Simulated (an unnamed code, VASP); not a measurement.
## B: VASP beside the unnamed code

```
B
1.0
     1.71185    0.00000    0.00000
    -0.85592    1.48250    0.00000
     0.00000    0.00000    3.99539
B
1
Direct
  0.00000 0.00000 0.00000
```

Alike in both runs: functional PBE; k mesh 36 × 36 × 14; occupations gaussian, width 0.1 eV; no spin polarisation.

The unnamed code relaxed the structure, and its values are those at the end. VASP's run is a single point on that final structure, the one shown.

|  | VASP | unnamed code |
| --- | --- | --- |
| version | VASP 6.6.1 | unnamed code |
| potentials or method | VASP PAW PBE potentials, release 64 (B) | scalar-relativistic, plane waves, PAW |
| plane-wave cutoff (eV) | 520 | 420 |
| valence electrons in the cell | 3 | 3 |

```csv
,VASP,unnamed code,unnamed code less VASP
gap on the k mesh at the Fermi level (eV),none,none,-
pressure (GPa),0.0,0.0,+0.07
```

A gap of «none» marks a metal or a gap that the smearing closes.
